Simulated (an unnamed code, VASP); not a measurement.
## One calculation of Ta5As4, two programs

Contents of INCAR:

```
ALGO = Normal ; EDIFF = 1E-6
ENCUT = 520 ; GGA = PS
ISIF = 2 ; ISMEAR = -1
LASPH = True ; LCHARG = False
LREAL = False ; LWAVE = False
NBANDS = 48 ; NELM = 60
PREC = Accurate ; SIGMA = 0.1
```

KPOINTS

```
k-points
0
Gamma
  6 6 6
```

The input POSCAR:

```
Ta5As4
1.0
    0.0000000000      0.0000000000      3.4391850000
    4.9124410000     -4.9124410000      1.7195930000
    4.9124410000      4.9124410000     -1.7195930000
Ta As
5 4
Direct
    0.0000000000      0.0000000000      0.0000000000
    0.3682000000      0.9368000000      0.6732000000
    0.3050000000      0.3268000000      0.9368000000
    0.6318000000      0.0632000000      0.3268000000
    0.6950000000      0.6732000000      0.0632000000
    0.2840000000      0.7678000000      0.3358000000
    0.0518000000      0.6642000000      0.7678000000
    0.7160000000      0.2322000000      0.6642000000
    0.9482000000      0.3358000000      0.2322000000
```

Input for the unnamed code:

```yaml
crystal:
  lattice:
    - [0.0, 0.0, 3.439185]
    - [4.912441, -4.912441, 1.719593]
    - [4.912441, 4.912441, -1.719593]
  atoms:
    - { symbol: Ta, position: [0.0, 0.0, 0.0] }
    - { symbol: As, position: [0.284, 0.7678, 0.3358] }
    - { symbol: As, position: [0.0518, 0.6642, 0.7678] }
    - { symbol: As, position: [0.716, 0.2322, 0.6642] }
    - { symbol: As, position: [0.9482, 0.3358, 0.2322] }
    - { symbol: Ta, position: [0.3682, 0.9368, 0.6732] }
    - { symbol: Ta, position: [0.305, 0.3268, 0.9368] }
    - { symbol: Ta, position: [0.6318, 0.0632, 0.3268] }
    - { symbol: Ta, position: [0.695, 0.6732, 0.0632] }
  symmetry: { tolerance: 0.0003 }
kpoints:
  mp_grid: { grid: [6, 6, 6], shift: [0, 0, 0] }
magnetization:
  spin_polarized: false
scf:
  occupations: { method: fermi_dirac }
hamiltonian:
  pseudopotentials: { kind: paw }
  xc: pbesol
basis:
  ecutwfc: "450 eV"
  ecutrho_ratio: 4
output:
  forces: true
  stress: true
  eigenvalues: true
```

Alike in both runs: task single point; functional PBEsol; k mesh 6 × 6 × 6; no spin polarisation.

```csv
,VASP,unnamed code
version,VASP 6.6.1,unnamed code
potentials or method,"VASP PAW PBE potentials, release 64 (Ta_pv, As)",PAW plane waves
plane-wave cutoff (eV),520,450
occupations,"fermi-dirac, width 0.1 eV",fermi-dirac
valence electrons in the cell,75,125
```

```csv
,VASP,unnamed code,unnamed code less VASP
gap on the k mesh at the Fermi level (eV),none,none,-
pressure (GPa),-2.5,-2.9,-0.45
rms of the force components (eV/Å),0.058,0.058,-0.0003
```

VASP's potentials were made for PBE, not for PBEsol. A gap of «none» marks a metal or a gap that the smearing closes. VASP's potentials hold 75 valence electrons a cell and the unnamed code's 125, so a difference there can come from the potentials and not from the codes.

Neither program's run includes spin-orbit coupling.
